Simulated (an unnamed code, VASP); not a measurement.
**One calculation of MgSi, two programs**

```
Si Mg
1.0
     1.47184   -5.31525    0.00000
     1.47184    5.31525    0.00000
     0.00000    0.00000    4.25158
Si Mg
2 2
Direct
  0.57064 0.42936 0.75000
  0.42936 0.57064 0.25000
  0.16838 0.83162 0.25000
  0.83162 0.16838 0.75000
```

Change from the starting cell: volume scaled by 0.94.

Alike in both runs: task single point; functional PBEsol; k mesh 9 × 9 × 6; occupations fermi-dirac, width 0.05 eV; no spin polarisation.

|  | VASP | unnamed code |
| --- | --- | --- |
| version | VASP 6.6.1 | unnamed code |
| potentials or method | VASP PAW PBE potentials, release 64 (Si, Mg), cutoff 520 eV | all-electron LAPW, scalar-relativistic |

VASP gave:

```
gap on the k mesh at the Fermi level (eV)                     : none
pressure (GPa)                                                : 2.7
traceless stress, the component that is largest in VASP (GPa) : -1.46
rms of the force components (eV/Å)                            : 0.083
```

**Question.** What did the unnamed code give for the same quantities?

**Answer.** gap on the k mesh at the Fermi level (eV): none; pressure (GPa): 2.7; traceless stress, the component that is largest in VASP (GPa): -1.46; rms of the force components (eV/Å): 0.082.

VASP's potentials were made for PBE, not for PBEsol. Atom by atom the forces differ by 0.001 eV/Å (rms over components). A gap of «none» marks a metal or a gap that the smearing closes. The unnamed code ran all-electron here, and VASP with PAW potentials.

How long it took:

- unnamed code: 13 s of wall time on 2 threads of an Arm Neoverse V2, started by `dft run input.yaml --threads 2 --pin off --max-ram 8192MiB --backend cpu --events-out ev --progress --plain --runs-dir out`.

Each run was timed once on a shared host, so it is rough. A run may also have computed things that aren't shown. The unnamed code was a development build.
